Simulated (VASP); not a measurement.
# Li (Pm-3m) in VASP: single point with PBE

Aim: the single point of Li with PBE.

Everything below comes from runs of VASP 6.6.1. Logs are shortened: lines on timing, memory, paths and dates and some standing lists are left out, and cuts for length are marked.

### Step 1. The cell of the first run

The structure is cubic, space group Pm-3m (No. 221). Conventional cell: a = 2.732 Å, b = 2.732 Å, c = 2.732 Å, α = 90.00°, β = 90.00°, γ = 90.00°. Li (site symmetry m-3m) has 6 Li at 2.73 Å within 3.6 Å.

The cell was generated, and may not be a known phase.

### Step 2. Single point, PBE

Contents of INCAR:

```
PREC = Accurate ; ENCUT = 750
EDIFF = 1E-6 ; ISMEAR = 0
SIGMA = 0.1 ; LREAL = F
LASPH = T ; NELM = 120
ALGO = Normal ; ISIF = 2
LWAVE = F ; LCHARG = F
GGA = PE ; NBANDS = 8
GGA_COMPAT = F
```

Contents of KPOINTS:

```
regular mesh
0
Gamma
  20 20 20
```

Contents of POSCAR:

```
Li
1.0
    2.7322807010      0.0000000000      0.0000000000
    0.0000000000      2.7322807010      0.0000000000
    0.0000000000      0.0000000000      2.7322807010
Li
1
Direct
    0.0000000000      0.0000000000      0.0000000000
```

Potentials or basis: VASP PAW PBE potentials, release 64 (Li_sv).

Launch:

```bash
$ cat potpaw_PBE.64/Li_sv/POTCAR > POTCAR
$ mpirun -np 1 vasp_std > vasp.out
```

OUTCAR:

```text
PREC = Accurate
   ENCUT = 750
   EDIFF = 1E-6
   ISMEAR = 0
   LREAL = F
   LASPH = T
   NELM = 120
   ISIF = 2
   GGA = PE

 ion  position               nearest neighbor table
   1  0.000  0.000  0.000-

  LATTYP: Found a simple cubic cell.
 ALAT       =     2.7322807010

  Lattice vectors:

 A1 = (   2.7322807010,   0.0000000000,   0.0000000000)
 A2 = (   0.0000000000,   2.7322807010,   0.0000000000)
 A3 = (   0.0000000000,   0.0000000000,   2.7322807010)

Analysis of symmetry for initial positions (statically):
=====================================================================
 Subroutine PRICEL returns:
 Original cell was already a primitive cell.

 Routine SETGRP: Setting up the symmetry group for a
 simple cubic supercell.

 Subroutine GETGRP returns: Found 48 space group operations
 (whereof 48 operations were pure point group operations)
 out of a pool of 48 trial point group operations.

The static configuration has the point symmetry O_h .

Analysis of symmetry for dynamics (positions and initial velocities):
=====================================================================
 Subroutine PRICEL returns:
 Original cell was already a primitive cell.

 Routine SETGRP: Setting up the symmetry group for a
 simple cubic supercell.

 Subroutine GETGRP returns: Found 48 space group operations
 (whereof 48 operations were pure point group operations)
 out of a pool of 48 trial point group operations.

The dynamic configuration has the point symmetry O_h .

 Subroutine INISYM returns: Found 48 space group operations
 (whereof 48 operations are pure point group operations),
 and found     1 'primitive' translations

----------------------------------------------------------------------------------------

                                     Primitive cell

  volume of cell :      20.3975

  direct lattice vectors                    reciprocal lattice vectors
     2.732280701  0.000000000  0.000000000     0.365994606  0.000000000  0.000000000
     0.000000000  2.732280701  0.000000000     0.000000000  0.365994606  0.000000000
     0.000000000  0.000000000  2.732280701     0.000000000  0.000000000  0.365994606

  length of vectors
     2.732280701  2.732280701  2.732280701     0.365994606  0.365994606  0.365994606

  position of ions in fractional coordinates (direct lattice)
     0.000000000  0.000000000  0.000000000
[... 70 lines left out ...]
   ISPIN  =      1    spin polarized calculation?
   LNONCOLLINEAR =      F non collinear calculations
   LSORBIT =      F    spin-orbit coupling
   LASPH  =      T    aspherical Exc in radial PAW
   ENCUT  =  750.0 eV  55.12 Ry    7.42 a.u.   6.10  6.10  6.10*2*pi/ulx,y,z
   NELM   =    120;   NELMIN=  2; NELMDL= -5     # of ELM steps
   EDIFF  = 0.1E-05   stopping-criterion for ELM
   LREAL  =      F    real-space projection
   EDIFFG = 0.1E-04   stopping-criterion for IOM
   NSW    =      0    number of steps for IOM
   IBRION =     -1    ionic relax: 0-MD 1-quasi-New 2-CG
   NFREE  =      0    steps in history (QN), initial steepest desc. (CG)
   ISIF   =      2    stress and relaxation
   ISYM   =      2    0-nonsym 1-usesym 2-fastsym
   POTIM  = 0.5000    time-step for ionic-motion
   TEBEG  =    0.0;   TEEND  =   0.0 temperature during run
   PSTRESS=    0.0 pullay stress
   NELECT =       3.0000    total number of electrons
   NUPDOWN=      -1.0000    fix difference up-down
   EMIN   =  10.00;   EMAX   =-10.00  energy-range for DOS
   EFERMI =   0.00;   METHOD = LEGACY
   ISMEAR =     0;   SIGMA  =   0.10  broadening in eV -4-tet -1-fermi 0-gaus
   EFERMI_NEDOS =   21; number of points for ismear=-14 and -15
   IALGO  =     38    algorithm
   IMIX   =      4    mixing-type and parameters
     AMIX     =   0.40;   BMIX     =  1.00
     AMIX_MAG =   1.60;   BMIX_MAG =  1.00
  volume/ion in A,a.u.               =      20.40       137.65
  Fermi-wavevector in a.u.,A,eV,Ry     =   0.864152  1.633010 10.160259  0.746758
  Thomas-Fermi vector in A             =   1.982206
   LORBIT       =      0    0 simple, 1 ext, 2 COOP (PROOUT), +10 PAW based schemes
   GGA     = PE    functional components
   LHFCALC =     F    Hartree Fock is set to
   AEXX    =    0.0000 exact exchange contribution
   IVDW    =     0    specifies the selected vdW correction
   LEPSILON=     F    determine dielectric tensor
   LRPA    =     F    only Hartree local field effects (RPA)
 non-spin polarized calculation
 Gauss-broadening in eV      SIGMA  =   0.10
  energy-cutoff  :      750.00
  volume of cell :       20.40
 maximum number of plane-waves:       968
   NGX = 13   NGY = 13   NGZ = 13

 number of electron       3.0000001 magnetization

 Free energy of the ion-electron system (eV)
  ---------------------------------------------------
  ext. energy  EPLUGINS =         0.00000000
  ---------------------------------------------------
  free energy    TOTEN  =        -1.78669703 eV

  energy without entropy =       -1.78472044  energy(sigma->0) =       -1.78570874

 E-fermi :   0.5459     XC(G=0):  -7.0265

 val. band max:        0.5420586656   @ k =   0.4000   0.2500   0.1000
 cond. band min:       0.6182172036   @ k =   0.4500   0.2000   0.1000
 fundamental gap:      0.0761585380
 Fermi energy:         0.5458897664

 k-point     1 :       0.0000    0.0000    0.0000
  band No.  band energies     occupation
      1     -46.2067      2.00000
      2      -2.9223      2.00000
      3      12.5256      0.00000
      4      12.5256      0.00000
      5      12.5256      0.00000
      6      14.9089      0.00000
      7      14.9089      0.00000
      8      21.0412      0.00000
[... 243 lines left out ...]
 k-point    24 :       0.2000    0.1000    0.0000
  band No.  band energies     occupation
      1     -46.1974      2.00000
      2      -2.1756      2.00000
      3       7.7479      0.00000
      4      11.4664      0.00000
      5      13.3897      0.00000
      6      17.3274      0.00000
      7      19.6443      0.00000
      8      21.6493      0.00000

 [... further k-points ...]
[... 5 lines left out ...]
  --------------------------------------------------------------------------------------
  -------------------------------------------------------------------------------------
  Total       -0.0143776     -0.0143776     -0.0143776      0.0000000     -0.0000000      0.0000000
  in kB       -1.1293276     -1.1293276     -1.1293276      0.0000000     -0.0000000      0.0000000
  external PRESSURE =      -1.1293276 kB  Pullay stress =       0.0000000 kB

 VOLUME and BASIS-vectors are now :
 -----------------------------------------------------------------------------
  energy-cutoff  :      750.00
  volume of cell :       20.40
      direct lattice vectors                 reciprocal lattice vectors
     2.732280701  0.000000000  0.000000000     0.365994606  0.000000000  0.000000000
     0.000000000  2.732280701  0.000000000     0.000000000  0.365994606  0.000000000
     0.000000000  0.000000000  2.732280701     0.000000000  0.000000000  0.365994606

 POSITION                                       TOTAL-FORCE (eV/Angst)
 -----------------------------------------------------------------------------------
      0.00000      0.00000      0.00000         0.000000      0.000000      0.000000
 -----------------------------------------------------------------------------------
    total drift:                                0.000000     -0.000000      0.000000

  FREE ENERGIE OF THE ION-ELECTRON SYSTEM (eV)
  ---------------------------------------------------
  free  energy   TOTEN  =        -1.7866970317 eV

  energy  without entropy=       -1.7847204385  energy(sigma->0) =       -1.78570874
```

OSZICAR:

```text
N       E                     dE             d eps       ncg     rms          rms(c)
DAV:   1     0.479264679750E+00    0.47926E+00   -0.87931E+02  4584   0.325E+02
DAV:   2    -0.173108617152E+01   -0.22104E+01   -0.21631E+01  6464   0.393E+01
DAV:   3    -0.178860472576E+01   -0.57519E-01   -0.57511E-01  5288   0.492E+00
DAV:   4    -0.178957063688E+01   -0.96591E-03   -0.96591E-03  6800   0.564E-01
DAV:   5    -0.178957403259E+01   -0.33957E-05   -0.33956E-05  5400   0.276E-02    0.297E-01
DAV:   6    -0.178774214682E+01    0.18319E-02   -0.45735E-04  7208   0.817E-02    0.169E-01
DAV:   7    -0.178670135697E+01    0.10408E-02   -0.11745E-03  7000   0.130E-01    0.381E-02
DAV:   8    -0.178669712052E+01    0.42365E-05   -0.12802E-05  5136   0.282E-02    0.115E-03
DAV:   9    -0.178669703171E+01    0.88810E-07   -0.70949E-07  5512   0.707E-03
   1 F= -.17866970E+01 E0= -.17857087E+01  d E =-.197659E-02
```

Wall time 41 s (1 thread of Intel Xeon 8481C, shared host); peak memory 0.17 GiB.

Results:

```yaml
Free_energy: -1.7867 eV
Pressure: -0.1 GPa
Band_gap_on_the_k_mesh: zero (an odd number of electrons rules out a gap without spin polarisation)
```

Levels at points of the mesh, in eV from the Fermi level:
```csv
k point,band 1,band 2,band 3,band 4,band 5,band 6
"(0.00, 0.00, 0.00)",-46.75,-3.47,11.98,11.98,11.98,14.36
"(0.50, 0.00, 0.00)",-46.73,-0.68,2.04,14.90,14.90,18.19
"(0.50, 0.50, 0.00)",-46.71,3.19,3.19,5.72,8.34,17.34
"(0.50, 0.50, 0.50)",-46.69,6.71,6.71,6.71,10.15,10.15
```

The gap in the log of VASP goes by the Fermi energy; the results here count the filled bands.